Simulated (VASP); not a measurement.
Si2N:

```
Si N
1.0
     4.56773    0.00000    0.00000
     0.00000    4.56773    0.00000
     0.00000    0.00000    4.56773
Si N
4 2
Direct
  0.75000 0.75000 0.75000
  0.25000 0.25000 0.75000
  0.25000 0.75000 0.25000
  0.75000 0.25000 0.25000
  0.00000 0.00000 0.00000
  0.50000 0.50000 0.50000
```

The cell was generated, and may not be a known phase.

| Quantity | Value |
| --- | --- |
| Program | VASP 6.6.1 |
| Task | relaxation of cell and atoms |
| Functional | PBE |
| Potentials or basis | VASP PAW PBE potentials, release 64 (Si, N) |
| Cutoff | 600 eV |
| k mesh | 4 × 4 × 4 |
| Occupations | gaussian, width 0.2 eV |
| Spin | no spin polarisation |

At the start: pressure -17.3 GPa; volume 15.88 Å³/atom.

Question: Where does the relaxation end?

Answer: Over 3 steps the energy falls by 246.1 meV/atom and the volume is 12.36 Å³/atom (-22.2 %); space group Pn-3m (No. 224, to 0.1 Å) before and after.

The path:
| step | energy change (eV) | largest force (eV/Å) | pressure (GPa) | volume (Å³) |
| --- | --- | --- | --- | --- |
| 1 | 0.0000 | 0.0000 | -17.32 | 95.30 |
| 2 | -1.4742 | 0.0000 | 1.18 | 73.53 |
| 3 | -1.4766 | 0.0000 | 0.00 | 74.17 |

Final structure:
```
CELL_PARAMETERS angstrom
4.20153 0.00000 0.00000
0.00000 4.20153 0.00000
0.00000 0.00000 4.20153
ATOMIC_POSITIONS crystal
Si 0.75000 0.75000 0.75000
Si 0.25000 0.25000 0.75000
Si 0.25000 0.75000 0.25000
Si 0.75000 0.25000 0.25000
N 0.00000 0.00000 0.00000
N 0.50000 0.50000 0.50000
```

Caveat: the volume moved by over 15 % at a fixed basis, so the end points are rough.

Cost: the PBE cell relaxation behind this (6 atoms in its input) needed 35 s of wall time on one MPI rank of Intel Xeon 8481C. Command: `mpirun -np 1 vasp_std > vasp.out`. The host was shared with other jobs, which can slow a run.
